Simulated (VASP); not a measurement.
Write the native input for VASP 6.6.1 that does the following.

- Task: single point
- Functional: PBE
- Potentials or basis: VASP PAW PBE potentials, release 64 (Si, Ni)
- Cutoff: 520 eV
- k mesh: 14 × 14 × 14
- Occupations: gaussian, width 0.1 eV
- Spin: no spin polarisation
- Dipole correction: no
- Further INCAR settings: ALGO = Fast; EDIFF = 1e-06; NBANDS = 25

The structure of SiNi3 lies in POSCAR:

```
SiNi3
1.0
    3.6114474376      0.0000000000      0.0000000000
    0.0000000000      3.6114474376      0.0000000000
    0.0000000000      0.0000000000      3.4431469745
Si Ni
1 3
Direct
    0.0000000000      0.0000000000      0.0000000000
    0.0000000000      0.5000000000      0.5000000000
    0.5000000000      0.0000000000      0.5000000000
    0.5000000000      0.5000000000      0.0000000000
```

This cell differs from its parent crystal: biaxial strain in the a-b plane: +3.0 %.

One way to write it, as run:

INCAR

```
SYSTEM = SiNi3
PREC     = Accurate       ! precision mode
ENCUT    = 520            ! plane-wave cutoff, eV
EDIFF    = 1E-6           ! SCF threshold, eV
ISMEAR   = 0              ! smearing method
SIGMA    = 0.1            ! smearing width, eV
LREAL    = .False.        ! projectors in reciprocal space
LASPH    = .True.         ! aspherical terms in the spheres
NELM     = 80             ! most SCF steps
ALGO     = Fast           ! electronic algorithm
ISIF     = 2              ! what is computed and relaxed
LWAVE    = .False.        ! write WAVECAR
LCHARG   = .False.        ! write CHGCAR
GGA      = PE             ! functional
NBANDS   = 25             ! bands
```

KPOINTS

```
regular mesh
0
Gamma
  14 14 14
  0 0 0
```

Potentials or basis: VASP PAW PBE potentials, release 64 (Si, Ni).

The run is started by

```console
$ cat potpaw_PBE.64/Si/POTCAR potpaw_PBE.64/Ni/POTCAR > POTCAR
$ mpirun -np 1 vasp_std > vasp.out
```

It gave:

The pressure is -7.7 GPa. The band gap on the k mesh is zero (bands 17 and 18 overlap by 0.32 eV).

Caveat: the cell differs from its parent crystal (biaxial strain in the a-b plane: +3.0 %); the stress differs along the axes, from -10 to -4 GPa.

It took 4.9 min on 1 thread of Intel(R) Xeon(R) Platinum 8259CL CPU @ 2.50GHz (Skylake/Cascade Lake) (shared host), peak memory 0.36 GiB.
